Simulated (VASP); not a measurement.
# Sr3Pb (P1) in VASP: further runs

Sr3Pb is run at these levels: LDA; tasks: single point.

Everything below comes from runs of VASP 6.6.1. Logs are shortened: lines on timing, memory, paths and dates and some standing lists are left out, and cuts for length are marked.

**1. The cell of the first run**

The typed cell holds 4 atoms: a = 5.411 Å, b = 5.411 Å, c = 5.411 Å, α = 90.00°, β = 90.00°, γ = 90.00°.

**2. Single point, LDA**

INCAR reads:

```
SYSTEM = Sr3Pb
  ALGO = Normal
  EDIFF = 1E-6
  ENCUT = 500
  GGA = CA
  GGA_COMPAT = .False.
  ISIF = 2
  ISMEAR = -1
  LASPH = .True.
  LCHARG = .True.
  LELF = .True.
  LREAL = .False.
  LVHAR = .True.
  LWAVE = .False.
  NBANDS = 30
  NELM = 120
  PREC = Accurate
  SIGMA = 0.01
```

KPOINTS reads:

```
k-points
0
Gamma
  2 2 2
  0 0 0
```

POSCAR reads:

```
Sr3Pb
1.0
    5.4109010000      0.0000000000      0.0000000000
    0.0000000000      5.4109010000      0.0000000000
    0.0000000000      0.0000000000      5.4109010000
Sr Pb
3 1
Direct
    0.5000490494      0.0035708312      0.5002645894
   -0.0046398890      0.5089885965      0.5092377688
    0.4947691947      0.4917445876     -0.0072245082
    0.0041533185     -0.0018200559     -0.0009632026
```

Potentials or basis: VASP PAW LDA potentials, release 64 (Sr_sv, Pb_d).

The run is started by

```bash
> cat potpaw_LDA.64/Sr_sv/POTCAR potpaw_LDA.64/Pb_d/POTCAR > POTCAR
> mpirun -np 1 vasp_std > vasp.out
```

OUTCAR:

```text
SYSTEM = Sr3Pb
   EDIFF = 1E-6
   ENCUT = 500
   GGA = CA
   ISIF = 2
   ISMEAR = -1
   LASPH = .True.
   LREAL = .False.
   NELM = 120
   PREC = Accurate

 ion  position               nearest neighbor table
   1  0.500  0.004  0.500-   3 3.75   2 3.79   4 3.81   3 3.81   4 3.82   2 3.82   2 3.83   4 3.84
                             3 3.84   4 3.85   2 3.87   3 3.90
   2  0.995  0.509  0.509-   4 3.75   3 3.76   3 3.77   1 3.79   1 3.82   4 3.82   1 3.83   4 3.83
                             1 3.87   3 3.89   3 3.89   4 3.91
   3  0.495  0.492  0.993-   1 3.75   2 3.76   4 3.77   2 3.77   1 3.81   4 3.82   4 3.84   1 3.84
                             4 3.89   2 3.89   2 3.89   1 3.90
   4  0.004  0.998  0.999-   2 3.75   3 3.77   1 3.81   1 3.82   3 3.82   2 3.82   2 3.83   1 3.84
                             3 3.84   1 3.85   3 3.89   2 3.91

  LATTYP: Found a simple cubic cell.
 ALAT       =     5.4109010000

  Lattice vectors:

 A1 = (   5.4109010000,   0.0000000000,   0.0000000000)
 A2 = (   0.0000000000,   5.4109010000,   0.0000000000)
 A3 = (   0.0000000000,   0.0000000000,   5.4109010000)

Analysis of symmetry for initial positions (statically):
=====================================================================
 Subroutine PRICEL returns:
 Original cell was already a primitive cell.

 Routine SETGRP: Setting up the symmetry group for a
 simple cubic supercell.

 Subroutine GETGRP returns: Found  1 space group operations
 (whereof  1 operations were pure point group operations)
 out of a pool of 48 trial point group operations.

The static configuration has the point symmetry C_1 .

Analysis of symmetry for dynamics (positions and initial velocities):
=====================================================================
 Subroutine PRICEL returns:
 Original cell was already a primitive cell.

 Routine SETGRP: Setting up the symmetry group for a
 simple cubic supercell.

 Subroutine GETGRP returns: Found  1 space group operations
 (whereof  1 operations were pure point group operations)
 out of a pool of 48 trial point group operations.

The dynamic configuration has the point symmetry C_1 .

 Subroutine INISYM returns: Found  1 space group operations
 (whereof  1 operations are pure point group operations),
 and found     1 'primitive' translations

----------------------------------------------------------------------------------------

                                     Primitive cell

  volume of cell :     158.4195

  direct lattice vectors                    reciprocal lattice vectors
     5.410901000  0.000000000  0.000000000     0.184812104  0.000000000  0.000000000
     0.000000000  5.410901000  0.000000000     0.000000000  0.184812104  0.000000000
     0.000000000  0.000000000  5.410901000     0.000000000  0.000000000  0.184812104

  length of vectors
     5.410901000  5.410901000  5.410901000     0.184812104  0.184812104  0.184812104

  position of ions in fractional coordinates (direct lattice)
     0.500049049  0.003570831  0.500264589
     0.995360111  0.508988596  0.509237769
     0.494769195  0.491744588  0.992775492
     0.004153319  0.998179944  0.999036797

  ion indices of the primitive-cell ions
   primitive index   ion index
                 1           1
                 2           2
                 3           3
                 4           4

----------------------------------------------------------------------------------------

 KPOINTS: k-points

Automatic generation of k-mesh.
 Grid dimensions read from file:
 generate k-points for:    2    2    2

 Generating k-lattice:

  Cartesian coordinates                     Fractional coordinates (reciprocal lattice)
     0.092406052  0.000000000  0.000000000     0.500000000  0.000000000  0.000000000
     0.000000000  0.092406052  0.000000000     0.000000000  0.500000000  0.000000000
     0.000000000  0.000000000  0.092406052     0.000000000  0.000000000  0.500000000

  Length of vectors
     0.092406052  0.092406052  0.092406052

  Shift w.r.t. Gamma in fractional coordinates (k-lattice)
     0.000000000  0.000000000  0.000000000

 Subroutine IBZKPT returns following result:
 ===========================================

 Found      8 irreducible k-points:

 Following reciprocal coordinates:
            Coordinates               Weight
  0.000000  0.000000  0.000000      1.000000
  0.500000  0.000000  0.000000      1.000000
  0.000000  0.500000  0.000000      1.000000
  0.000000  0.000000  0.500000      1.000000
  0.500000  0.500000  0.000000      1.000000
  0.000000  0.500000  0.500000      1.000000
  0.500000  0.000000  0.500000      1.000000
  0.500000  0.500000  0.500000      1.000000
   k-points           NKPTS =      8   k-points in BZ     NKDIM =      8   number of bands    NBANDS=     30
   number of dos      NEDOS =    301   number of ions     NIONS =      4
   total plane-waves  NPLWV =  64000
   dimension x,y,z NGX =    40 NGY =   40 NGZ =   40
   dimension x,y,z NGXF=    80 NGYF=   80 NGZF=   80
   ions per type =               3   1
   NGX,Y,Z   is equivalent  to a cutoff of  12.29, 12.29, 12.29 a.u.
   NGXF,Y,Z  is equivalent  to a cutoff of  24.58, 24.58, 24.58 a.u.
 SYSTEM =  Sr3Pb
   PREC   = accura    normal or accurate (medium, high low for compatibility)
   ISTART =      0    job   : 0-new  1-cont  2-samecut
   ICHARG =      2    charge: 1-file 2-atom 10-const
   ISPIN  =      1    spin polarized calculation?
   LNONCOLLINEAR =      F non collinear calculations
   LSORBIT =      F    spin-orbit coupling
   LASPH  =      T    aspherical Exc in radial PAW
   ENCUT  =  500.0 eV  36.75 Ry    6.06 a.u.   9.87  9.87  9.87*2*pi/ulx,y,z
   NELM   =    120;   NELMIN=  2; NELMDL= -5     # of ELM steps
   EDIFF  = 0.1E-05   stopping-criterion for ELM
   LREAL  =      F    real-space projection
   EDIFFG = 0.1E-04   stopping-criterion for IOM
   NSW    =      0    number of steps for IOM
   IBRION =     -1    ionic relax: 0-MD 1-quasi-New 2-CG
   NFREE  =      0    steps in history (QN), initial steepest desc. (CG)
   ISIF   =      2    stress and relaxation
   ISYM   =      2    0-nonsym 1-usesym 2-fastsym
   POTIM  = 0.5000    time-step for ionic-motion
   TEBEG  =    0.0;   TEEND  =   0.0 temperature during run
   PSTRESS=    0.0 pullay stress
   NELECT =      44.0000    total number of electrons
   NUPDOWN=      -1.0000    fix difference up-down
   EMIN   =  10.00;   EMAX   =-10.00  energy-range for DOS
   EFERMI =   0.00;   METHOD = LEGACY
   ISMEAR =    -1;   SIGMA  =   0.01  broadening in eV -4-tet -1-fermi 0-gaus
   EFERMI_NEDOS =   21; number of points for ismear=-14 and -15
   IALGO  =     38    algorithm
   IMIX   =      4    mixing-type and parameters
     AMIX     =   0.40;   BMIX     =  1.00
     AMIX_MAG =   1.60;   BMIX_MAG =  1.00
  volume/ion in A,a.u.               =      39.60       267.27
  Fermi-wavevector in a.u.,A,eV,Ry     =   1.068127  2.018467 15.522816  1.140895
  Thomas-Fermi vector in A             =   2.203765
   LORBIT       =      0    0 simple, 1 ext, 2 COOP (PROOUT), +10 PAW based schemes
   GGA     = CA    functional components
   LHFCALC =     F    Hartree Fock is set to
   AEXX    =    0.0000 exact exchange contribution
   IVDW    =     0    specifies the selected vdW correction
   LEPSILON=     F    determine dielectric tensor
   LRPA    =     F    only Hartree local field effects (RPA)
 non-spin polarized calculation
  energy-cutoff  :      500.00
  volume of cell :      158.42
 maximum number of plane-waves:      4068
 NGX is ok and might be reduce to    40
   NGX = 19   NGY = 19   NGZ = 19

 number of electron      44.0000002 magnetization

 Free energy of the ion-electron system (eV)
  ---------------------------------------------------
  ext. energy  EPLUGINS =         0.00000000
  ---------------------------------------------------
  free energy    TOTEN  =       -10.98226016 eV

  energy without entropy =      -10.97775573  energy(sigma->0) =      -10.98000794

 E-fermi :   2.8793     XC(G=0):  -8.7634

 val. band max:        2.5236202782   @ k =   0.0000   0.5000   0.0000
 cond. band min:       2.8812025371   @ k =   0.0000   0.0000   0.0000
 fundamental gap:      0.3575822589
 Fermi energy:         2.8793169671

 k-point     1 :       0.0000    0.0000    0.0000
  band No.  band energies     occupation
      1     -32.9672      2.00000
      2     -32.9053      2.00000
      3     -32.9046      2.00000
      4     -15.2620      2.00000
      5     -15.2610      2.00000
      6     -15.2595      2.00000
[... 22 lines left out ...]
     29       6.7045      0.00000
     30       6.7099      0.00000

 k-point     2 :       0.5000    0.0000    0.0000
  band No.  band energies     occupation
      1     -32.9465      2.00000
      2     -32.9257      2.00000
      3     -32.9047      2.00000
      4     -15.1936      2.00000
      5     -15.1901      2.00000
      6     -15.1130      2.00000
[... 22 lines left out ...]
     29       5.6675      0.00000
     30       6.0303      0.00000

 k-point     3 :       0.0000    0.5000    0.0000
  band No.  band energies     occupation
      1     -32.9464      2.00000
      2     -32.9263      2.00000
      3     -32.9041      2.00000
      4     -15.1915      2.00000
      5     -15.1907      2.00000
      6     -15.1096      2.00000
[... 22 lines left out ...]
     29       5.7129      0.00000
     30       6.0348      0.00000

 k-point     4 :       0.0000    0.0000    0.5000
  band No.  band energies     occupation
      1     -32.9473      2.00000
      2     -32.9246      2.00000
      3     -32.9050      2.00000
      4     -15.1937      2.00000
      5     -15.1910      2.00000
      6     -15.1127      2.00000
[... 22 lines left out ...]
     29       5.6876      0.00000
     30       6.0676      0.00000

 k-point     5 :       0.5000    0.5000    0.0000
  band No.  band energies     occupation
      1     -32.9285      2.00000
      2     -32.9255      2.00000
      3     -32.9224      2.00000
      4     -15.2399      2.00000
      5     -15.2298      2.00000
      6     -15.0890      2.00000
[... 22 lines left out ...]
     29       5.7184      0.00000
     30       6.1779      0.00000

 k-point     6 :       0.0000    0.5000    0.5000
  band No.  band energies     occupation
      1     -32.9298      2.00000
      2     -32.9259      2.00000
      3     -32.9208      2.00000
      4     -15.2407      2.00000
      5     -15.2273      2.00000
      6     -15.0819      2.00000
[... 22 lines left out ...]
     29       5.7264      0.00000
     30       6.1958      0.00000

 k-point     7 :       0.5000    0.0000    0.5000
  band No.  band energies     occupation
      1     -32.9279      2.00000
      2     -32.9255      2.00000
      3     -32.9232      2.00000
      4     -15.2413      2.00000
      5     -15.2273      2.00000
      6     -15.0827      2.00000
[... 22 lines left out ...]
     29       5.7133      0.00000
     30       6.2075      0.00000

 k-point     8 :       0.5000    0.5000    0.5000
  band No.  band energies     occupation
      1     -32.9258      2.00000
      2     -32.9254      2.00000
      3     -32.9249      2.00000
      4     -15.3905      2.00000
      5     -15.2344      2.00000
      6     -15.2331      2.00000
[... 22 lines left out ...]
     29       5.5551      0.00000
     30       6.3630      0.00000

------------------------ aborting loop because EDIFF is reached ----------------------------------------

  FORCE on cell =-STRESS in cart. coord.  units (eV):
  Direction    XX          YY          ZZ          XY          YZ          ZX
  --------------------------------------------------------------------------------------
  -------------------------------------------------------------------------------------
  Total       -1.6979748     -1.8448616     -1.8684829      0.0014142      0.0242101      0.0005725
  in kB      -17.1724820    -18.6580226    -18.8969163      0.0143027      0.2448492      0.0057896
  external PRESSURE =     -18.2424736 kB  Pullay stress =       0.0000000 kB

 VOLUME and BASIS-vectors are now :
 -----------------------------------------------------------------------------
  energy-cutoff  :      500.00
  volume of cell :      158.42
      direct lattice vectors                 reciprocal lattice vectors
     5.410901000  0.000000000  0.000000000     0.184812104  0.000000000  0.000000000
     0.000000000  5.410901000  0.000000000     0.000000000  0.184812104  0.000000000
     0.000000000  0.000000000  5.410901000     0.000000000  0.000000000  0.184812104

 POSITION                                       TOTAL-FORCE (eV/Angst)
 -----------------------------------------------------------------------------------
      2.70572      0.01932      2.70688        -0.079969     -0.075996     -0.060387
      5.38580      2.75409      2.75544         0.060041      0.010263     -0.100774
      2.67715      2.66078      5.37181        -0.055835      0.079895      0.250115
      0.02247      5.40105      5.40569         0.075763     -0.014163     -0.088954
 -----------------------------------------------------------------------------------
    total drift:                               -0.000303      0.000263      0.000212

  FREE ENERGIE OF THE ION-ELECTRON SYSTEM (eV)
  ---------------------------------------------------
  free  energy   TOTEN  =       -10.9822601560 eV

  energy  without entropy=      -10.9777557326  energy(sigma->0) =      -10.98000794
```

It took 31 s on 1 thread of Intel Xeon (Emerald Rapids), shared host; peak memory 0.21 GiB.

What came out:

* Free energy: -10.9823 eV
* Pressure: -1.8 GPa
* Largest force: 0.268 eV/Å
* Band gap on the k mesh: zero (bands 22 and 23 overlap by 0.52 eV)

Forces in eV/Å, atoms in the order of the input:
```
Sr  -0.080 -0.076 -0.060
Sr   0.060  0.010 -0.101
Sr  -0.056  0.080  0.250
Pb   0.076 -0.014 -0.089
```

Caveat: the k points lie up to 0.58 Å⁻¹ apart, too coarse for converged energies and pressures of a metal; spin-orbit coupling is left out, which moves the levels of the heavy elements.

**3. Single point, LDA**

INCAR reads:

```
SYSTEM = Sr3Pb
PREC     = Accurate       ! precision mode
ENCUT    = 500            ! plane-wave cutoff, eV
EDIFF    = 1E-6           ! SCF threshold, eV
ISMEAR   = -1             ! smearing method
SIGMA    = 0.01           ! smearing width, eV
LREAL    = .False.        ! projectors in reciprocal space
LASPH    = .True.         ! aspherical terms in the spheres
NELM     = 120            ! most SCF steps
ALGO     = Normal         ! electronic algorithm
ISIF     = 2              ! what is computed and relaxed
LWAVE    = .False.        ! write WAVECAR
LCHARG   = .False.        ! write CHGCAR
GGA      = CA             ! functional
NBANDS   = 30             ! bands
GGA_COMPAT= .False.
```

KPOINTS reads:

```
regular mesh
0
Gamma
  2 2 2
  0 0 0
```

POSCAR reads:

```
Sr3Pb
1.0
    5.4109010000      0.0000000000      0.0000000000
    0.0000000000      5.4109010000      0.0000000000
    0.0000000000      0.0000000000      5.4109010000
Sr Pb
3 1
Direct
    0.5000623422      0.0020161639      0.5001720892
   -0.0026033559      0.5049872636      0.5051724369
    0.4971200368      0.4953794561     -0.0041209852
    0.0022923938     -0.0010076588     -0.0005173910
```

Potentials or basis: VASP PAW LDA potentials, release 64 (Sr_sv, Pb_d).

The run is started by

```bash
> cat potpaw_LDA.64/Sr_sv/POTCAR potpaw_LDA.64/Pb_d/POTCAR > POTCAR
> mpirun -np 1 vasp_std > vasp.out
```

Wall time 31 s (1 thread of Intel Xeon 8481C, shared host); peak memory 0.21 GiB.

Results (log left out):

* Free energy: -10.9876 eV
* Pressure: -1.8 GPa
* Largest force: 0.155 eV/Å
* Band gap on the k mesh: zero (bands 22 and 23 overlap by 0.54 eV)

Forces in eV/Å, atoms in the order of the input:
```
Sr  -0.050 -0.042 -0.032
Sr   0.033  0.012 -0.050
Sr  -0.040  0.045  0.143
Pb   0.057 -0.015 -0.062
```

Levels at points of the mesh, in eV from the Fermi level:
| k point | band 19 | band 20 | band 21 | band 22 | band 23 | band 24 | band 25 | band 26 |
| --- | --- | --- | --- | --- | --- | --- | --- | --- |
| (0.00, 0.00, 0.00) | -2.12 | 0.00 | 0.01 | 0.01 | 0.12 | 0.12 | 0.83 | 0.83 |
| (0.50, 0.00, 0.00) | -2.89 | -0.59 | -0.59 | -0.38 | 0.76 | 1.22 | 1.26 | 1.86 |
| (0.00, 0.50, 0.00) | -2.89 | -0.59 | -0.59 | -0.38 | 0.76 | 1.23 | 1.25 | 1.86 |
| (0.00, 0.00, 0.50) | -2.89 | -0.59 | -0.59 | -0.38 | 0.76 | 1.22 | 1.25 | 1.87 |
| (0.50, 0.50, 0.00) | -2.04 | -2.03 | -0.77 | -0.51 | 1.27 | 1.30 | 1.30 | 2.15 |
| (0.00, 0.50, 0.50) | -2.04 | -2.04 | -0.77 | -0.51 | 1.27 | 1.30 | 1.30 | 2.14 |
| (0.50, 0.00, 0.50) | -2.04 | -2.03 | -0.77 | -0.51 | 1.27 | 1.31 | 1.31 | 2.14 |
| (0.50, 0.50, 0.50) | -0.95 | -0.94 | -0.94 | -0.53 | -0.53 | -0.53 | 1.13 | 2.60 |

Caveat: the k points lie up to 0.58 Å⁻¹ apart, too coarse for converged energies and pressures of a metal; spin-orbit coupling is left out, which moves the levels of the heavy elements.

(Continued in part 2 of 2.)

The gap in the log of VASP goes by the Fermi energy; the results here count the filled bands.